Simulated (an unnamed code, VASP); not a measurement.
## One calculation of La5Mg, two programs

The input INCAR:

```
ALGO = Normal
EDIFF = 1E-6
ENCUT = 520
ISIF = 2
ISMEAR = 1
LASPH = True
LCHARG = True
LELF = True
LREAL = False
LVHAR = True
LWAVE = False
NBANDS = 38
NELM = 100
PREC = Accurate
SIGMA = 0.05
```

The input KPOINTS:

```
k-points
0
Gamma
  4 4 4
```

File POSCAR:

```
La5Mg
1.0
    6.1626542654      0.0000000000      0.0000000000
   -3.0813266536      5.3370150031      0.0000000000
    0.0000000000      0.0000000000      5.5827956760
La Mg
5 1
Direct
    0.3333333333      0.6666666667      0.5000000000
    0.0000000000      0.6884840000      0.0000000000
    0.6884840000      0.0000000000      0.0000000000
    0.3115160000      0.3115160000      0.0000000000
    0.6666666667      0.3333333333      0.5000000000
    0.0000000000      0.0000000000      0.5000000000
```

Input for the unnamed code:

```yaml
crystal:
  lattice:
    - [6.16265426542424, 0.0, 0.0]
    - [-3.0813266535701342, 5.337015003050638, 0.0]
    - [0.0, 0.0, 5.582795676038531]
  atoms:
    - { symbol: La, position: [0.3333333333333333, 0.6666666666666666, 0.5] }
    - { symbol: La, position: [0.0, 0.688484, 0.0] }
    - { symbol: La, position: [0.688484, 0.0, 0.0] }
    - { symbol: La, position: [0.311516, 0.311516, 0.0] }
    - { symbol: La, position: [0.6666666666666666, 0.3333333333333333, 0.5] }
    - { symbol: Mg, position: [0.0, 0.0, 0.5] }
basis:
  ecutwfc: 517.016338673772
kpoints:
  mp_grid:
    grid: [4, 4, 4]
hamiltonian:
  xc: lda
scf:
  max_iter: 55
  occupations:
    method: methfessel_paxton
    width: 0.05
output:
  stress: true
```

Alike in both runs: task single point; functional LDA; k mesh 4 × 4 × 4; occupations methfessel-paxton of order 1, width 0.05 eV; no spin polarisation.

|  | VASP | unnamed code |
| --- | --- | --- |
| version | VASP 6.6.1 | unnamed code |
| potentials or method | VASP PAW LDA potentials, release 64 (La, Mg), cutoff 520 eV | plane waves, PAW |
| valence electrons in the cell | 57 | 65 |

```csv
,VASP,unnamed code,unnamed code less VASP
pressure (GPa),0.0,0.1,+0.18
"traceless stress, the component that is largest in VASP (GPa)",1.03,1.04,+0.002
```

LDA's correlation is that of Perdew and Zunger in VASP and of Perdew and Wang (1992) in the unnamed code. VASP's potentials hold 57 valence electrons a cell and the unnamed code's 65, so a difference there can come from the potentials and not from the codes.

Spin-orbit coupling is off throughout.
